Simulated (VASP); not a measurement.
# SiC (F-43m) in VASP: a series of runs, part 3 of 4

VASP 6.6.1. The steps go on from the part before.

**4. Elastic constants, PBE**

This run uses another cell than the first one, of 9.87 Å³/atom, 0.939 times its volume.

File INCAR:

```
SYSTEM = SiC
PREC = Accurate
ENCUT = 600
EDIFF = 1E-8
ISMEAR = 0
SIGMA = 0.01
LREAL = .False.
LASPH = .True.
NELM = 100
ALGO = Normal
ISIF = 3
LWAVE = .False.
LCHARG = .False.
GGA = PE
IBRION = 6
NFREE = 2
POTIM = 0.015
NSW = 1
```

File KPOINTS:

```
Automatic mesh
0
Gamma
  12 12 12
  0 0 0
```

File POSCAR:

```
SiC
1.0
    0.0000000000      2.1447611017      2.1447611017
    2.1447611017      0.0000000000      2.1447611017
    2.1447611017      2.1447611017      0.0000000000
Si C
1 1
Direct
    0.0000000000      0.0000000000      0.0000000000
    0.7500000000      0.7500000000      0.7500000000
```

Potentials or basis: VASP PAW PBE potentials, release 64 (Si, C).

Run with:

```bash
$ cat potpaw_PBE.64/Si/POTCAR potpaw_PBE.64/C/POTCAR > POTCAR
$ mpirun -np 1 vasp_std > vasp.out
```

OUTCAR:

```text
SYSTEM = SiC
   PREC = Accurate
   ENCUT = 600
   EDIFF = 1E-8
   ISMEAR = 0
   LREAL = .False.
   LASPH = .True.
   NELM = 100
   ISIF = 3
   GGA = PE
   IBRION = 6
   NFREE = 2
   POTIM = 0.015
   NSW = 1

 ion  position               nearest neighbor table
   1  0.000  0.000  0.000-   2 1.86   2 1.86   2 1.86   2 1.86
   2  0.750  0.750  0.750-   1 1.86   1 1.86   1 1.86   1 1.86

  LATTYP: Found a face centered cubic cell.
 ALAT       =     4.2895222034

  Lattice vectors:

 A1 = (   0.0000000000,   2.1447611017,   2.1447611017)
 A2 = (   2.1447611017,   0.0000000000,   2.1447611017)
 A3 = (   2.1447611017,   2.1447611017,   0.0000000000)

Analysis of symmetry for initial positions (statically):
=====================================================================
 Subroutine PRICEL returns:
 Original cell was already a primitive cell.

 Routine SETGRP: Setting up the symmetry group for a
 face centered cubic supercell.

 Subroutine GETGRP returns: Found 24 space group operations
 (whereof 24 operations were pure point group operations)
 out of a pool of 48 trial point group operations.

The static configuration has the point symmetry T_d .

Analysis of symmetry for dynamics (positions and initial velocities):
=====================================================================
 Subroutine PRICEL returns:
 Original cell was already a primitive cell.

 Routine SETGRP: Setting up the symmetry group for a
 face centered cubic supercell.

 Subroutine GETGRP returns: Found 24 space group operations
 (whereof 24 operations were pure point group operations)
 out of a pool of 48 trial point group operations.

The dynamic configuration has the point symmetry T_d .

 Subroutine INISYM returns: Found 24 space group operations
 (whereof 24 operations are pure point group operations),
 and found     1 'primitive' translations

----------------------------------------------------------------------------------------

                                     Primitive cell

  volume of cell :      19.7318

  direct lattice vectors                    reciprocal lattice vectors
     0.000000000  2.144761102  2.144761102    -0.233126197  0.233126197  0.233126197
     2.144761102  0.000000000  2.144761102     0.233126197 -0.233126197  0.233126197
     2.144761102  2.144761102  0.000000000     0.233126197  0.233126197 -0.233126197

  length of vectors
     3.033150238  3.033150238  3.033150238     0.403786418  0.403786418  0.403786418

  position of ions in fractional coordinates (direct lattice)
     0.000000000  0.000000000  0.000000000
     0.750000000  0.750000000  0.750000000

  ion indices of the primitive-cell ions
   primitive index   ion index
[... 231 lines left out ...]
--------------------------------------- Ionic step       15  -------------------------------------------

 number of electron       8.0000000 magnetization

------------------------ aborting loop because EDIFF is reached ----------------------------------------
[... 67 lines left out ...]
--------------------------------------- Ionic step       17  -------------------------------------------

 number of electron       7.9999999 magnetization

 Free energy of the ion-electron system (eV)
  ---------------------------------------------------
  ext. energy  EPLUGINS =         0.00000000
  ---------------------------------------------------
  free energy    TOTEN  =       -15.00372486 eV

  energy without entropy =      -15.00372486  energy(sigma->0) =      -15.00372486

 E-fermi :   8.7659     XC(G=0): -11.5649

 val. band max:        8.7195168955   @ k =   0.0000   0.0000   0.0000
 cond. band min:       9.9591363828   @ k =   0.5000   0.5000   0.0000
 fundamental gap:      1.2396194873
 Fermi energy:         8.7659313318

 k-point     1 :       0.0000    0.0000    0.0000
  band No.  band energies     occupation
      1      -7.1329      2.00000
      2       8.5752      2.00000
      3       8.6486      2.00000
      4       8.7195      2.00000
      5      15.4403      0.00000
      6      16.2673      0.00000
      7      16.2947      0.00000
      8      16.3238      0.00000
[... 243 lines left out ...]
 k-point    24 :      -0.4167    0.1667    0.0000
  band No.  band energies     occupation
      1      -3.0655      2.00000
      2       0.4363      2.00000
      3       5.4741      2.00000
      4       7.1148      2.00000
      5      13.9490      0.00000
      6      16.7489      0.00000
      7      17.4078      0.00000
      8      20.3067      0.00000

 [... further k-points ...]
[... 5 lines left out ...]
  --------------------------------------------------------------------------------------
  -------------------------------------------------------------------------------------
  Total        1.8173480      1.8238891      1.8238891      0.0000000     -0.1651423      0.0000000
  in kB      147.5645090    148.0956269    148.0956269      0.0000000    -13.4091801      0.0000000
  external PRESSURE =     147.9185876 kB  Pullay stress =       0.0000000 kB
[... 17 lines left out ...]
  FREE ENERGIE OF THE ION-ELECTRON SYSTEM (eV)
  ---------------------------------------------------
  free  energy   TOTEN  =       -15.0037248620 eV

  energy  without entropy=      -15.0037248620  energy(sigma->0) =      -15.00372486

 INTERNAL STRAIN TENSORS FROM STRAINED CELLS
 ============================================

 INTERNAL STRAIN TENSOR FOR ION    1 for displacements in x,y,z  (eV/Angst):
          X           Y           Z          XY          YZ          ZX
  --------------------------------------------------------------------------------
  x    -0.00000     0.00000    -0.00000    -0.00000   -11.01437     0.00000
  y     0.00000     0.00000    -0.00000     0.00000    -0.00000   -11.01456
  z     0.00000     0.00000    -0.00000   -11.01449     0.00000    -0.00000

 INTERNAL STRAIN TENSORS FROM DISPLACED ATOMS
 ============================================

 INTERNAL STRAIN TENSOR FOR ION    1 for displacements in x,y,z  (eV/Angst):
          X           Y           Z          XY          YZ          ZX
  --------------------------------------------------------------------------------
  x     0.00000    -0.00000    -0.00000     0.00000   -11.00650     0.00000
  y     0.00000     0.00000     0.00000     0.00000     0.00000   -11.00650
  z     0.00000     0.00000     0.00000   -11.00650     0.00000     0.00000

 INTERNAL STRAIN TENSOR FOR ION    2 for displacements in x,y,z  (eV/Angst):
          X           Y           Z          XY          YZ          ZX
  --------------------------------------------------------------------------------
  x     0.00000     0.00000     0.00000     0.00000    11.00733     0.00000
  y     0.00000     0.00000     0.00000     0.00000     0.00000    11.00733
  z     0.00000     0.00000     0.00000    11.00733     0.00000     0.00000

 Eigenvectors and eigenvalues of the dynamical matrix
 ----------------------------------------------------

   1 f  =   24.902779 THz   156.468778 2PiTHz  830.667311 cm-1   102.989574 meV
             X         Y         Z           dx          dy          dz
      0.000000  0.000000  0.000000     0.000000    0.547324    0.000000
      3.217142  3.217142  3.217142    -0.000000   -0.836920    0.000000
[... 21 lines left out ...]
   6 f/i=    0.000219 THz     0.001373 2PiTHz    0.007291 cm-1     0.000904 meV
             X         Y         Z           dx          dy          dz
      0.000000  0.000000  0.000000    -0.755400    0.360287    0.000000
      3.217142  3.217142  3.217142    -0.494012    0.235619    0.000000

--------------------------------------------------------------------------------------------------------

 ELASTIC MODULI CONTR FROM IONIC RELAXATION (kBar)
 Direction    XX          YY          ZZ          XY          YZ          ZX
 --------------------------------------------------------------------------------
 XX          -0.0000     -0.0000     -0.0000      0.0000     -0.0000      0.0000
 YY          -0.0000     -0.0000      0.0000      0.0000     -0.0000     -0.0000
 ZZ          -0.0000      0.0000     -0.0000     -0.0000     -0.0000      0.0000
 XY           0.0000      0.0000     -0.0000   -460.8135      0.0000      0.0000
 YZ          -0.0000     -0.0000     -0.0000      0.0000   -460.8135     -0.0000
 ZX           0.0000     -0.0000      0.0000      0.0000     -0.0000   -460.8135
 --------------------------------------------------------------------------------

 TOTAL ELASTIC MODULI (kBar)
 Direction    XX          YY          ZZ          XY          YZ          ZX
 --------------------------------------------------------------------------------
 XX        4246.0115   1670.7409   1670.7409     -0.0000     -0.0000      0.0000
 YY        1670.7409   4246.0115   1670.7409      0.0000     -0.0000     -0.0000
 ZZ        1670.7409   1670.7409   4246.0115     -0.0000      0.0000      0.0000
 XY          -0.0000      0.0000     -0.0000   2654.6345      0.0000      0.0000
 YZ          -0.0000     -0.0000      0.0000      0.0000   2654.6345     -0.0000
 ZX           0.0000     -0.0000      0.0000      0.0000     -0.0000   2654.6345
 --------------------------------------------------------------------------------
```

OSZICAR:

```text
N       E                     dE             d eps       ncg     rms          rms(c)
DAV:   1     0.917955781332E+01    0.91796E+01   -0.45901E+03  1184   0.957E+02
DAV:   2    -0.165987128263E+02   -0.25778E+02   -0.24952E+02  1696   0.122E+02
[... 181 lines left out ...]
DAV:   1    -0.150067654809E+02   -0.30406E-02   -0.14645E+00  4560   0.105E+01    0.349E-01
DAV:   2    -0.150045950661E+02    0.21704E-02   -0.11822E-02  6848   0.105E+00    0.153E-01
DAV:   3    -0.150037063133E+02    0.88875E-03   -0.35901E-03  5136   0.478E-01    0.269E-02
DAV:   4    -0.150037248287E+02   -0.18515E-04   -0.19975E-04  5536   0.136E-01    0.186E-02
DAV:   5    -0.150037248565E+02   -0.27756E-07   -0.42808E-06  6928   0.206E-02    0.171E-03
DAV:   6    -0.150037248633E+02   -0.68683E-08   -0.18657E-07  5432   0.406E-03    0.854E-04
DAV:   7    -0.150037248620E+02    0.13451E-08   -0.12957E-08  4464   0.108E-03
  17 F= -.15003725E+02 E0= -.15003725E+02  d E =-.143839E-14
```

stdout:

```text
POSCAR found type information on POSCAR SiC
 POSCAR found :  2 types and       2 ions
 scaLAPACK will be used
 LDA part: xc-table for (Slater+PW92), standard interpolation
 POSCAR, INCAR and KPOINTS ok, starting setup
 FFT: planning ... GRIDC
 FFT: planning ... GRID_SOFT
 FFT: planning ... GRID
 WAVECAR not read
 entering main loop
 Found     2 degrees of freedom:
 Adding 6 more for cell shape distortion
 Finite differences POTIM= 0.01500 DOF=   8
 bond charge predicted
 Finite differences progress:
 bond charge predicted
 Finite differences progress:
 bond charge predicted
 Finite differences progress:
 bond charge predicted
 Finite differences progress:
 bond charge predicted
 Finite differences progress:
 bond charge predicted
 Finite differences progress:
 bond charge predicted
 Finite differences progress:
 bond charge predicted
 Finite differences progress:
 bond charge predicted
 Finite differences progress:
 bond charge predicted
 Finite differences progress:
 bond charge predicted
 Finite differences progress:
 bond charge predicted
 Finite differences progress:
 bond charge predicted
 Finite differences progress:
 bond charge predicted
 Finite differences progress:
 bond charge predicted
 Finite differences progress:
 bond charge predicted
 Finite differences progress:
```

It took 3.8 min on 1 thread of Intel Xeon 6975P-C, shared host; peak memory 0.32 GiB.

What came out:

* Elastic constants C11, C12, C44: 439, 182, 265 GPa
* Voigt bulk modulus: 268 GPa
* Highest phonon frequency at Γ, LO-TO splitting left out: 831 cm⁻¹

Phonon frequencies in cm⁻¹ (negative: imaginary):
```tsv
q point	frequencies
(0.000, 0.000, 0.000)	0 0 0 831 831 831
```

Elastic tensor in Voigt notation (GPa, in the Cartesian axes of the cell as first typed):
```
439 182 182   0   0   0
182 439 182   0   0   0
182 182 439   0   0   0
  0   0   0 265   0   0
  0   0   0   0 265   0
  0   0   0   0   0 265
```

Clamped-ion elastic tensor (GPa):
```
439 182 182   0   0   0
182 439 182   0   0   0
182 182 439   0   0   0
  0   0   0 312   0   0
  0   0   0   0 312   0
  0   0   0   0   0 312
```

On the elastic constants: the cell is under a pressure of 14.8 GPa, the mean of the first three numbers on OUTCAR's first "in kB" line. That line isn't among those quoted here. By the convention of its IBRION = 6 tables, VASP leaves the pressure out of the nine constants of the upper-left block (C11, C12, …, C33). The slopes of stress against strain, which give the moduli and decide stability, include it. So 14.8 GPa was added to those nine, and the others, such as C44, are unchanged. That makes C11 439 GPa in place of 425, and the Voigt bulk modulus 268 GPa in place of 253. The table in the OUTCAR excerpt is as VASP printed it.

Caveat: the cell is under stress, which shifts elastic constants.

[end of part 3 of 4]
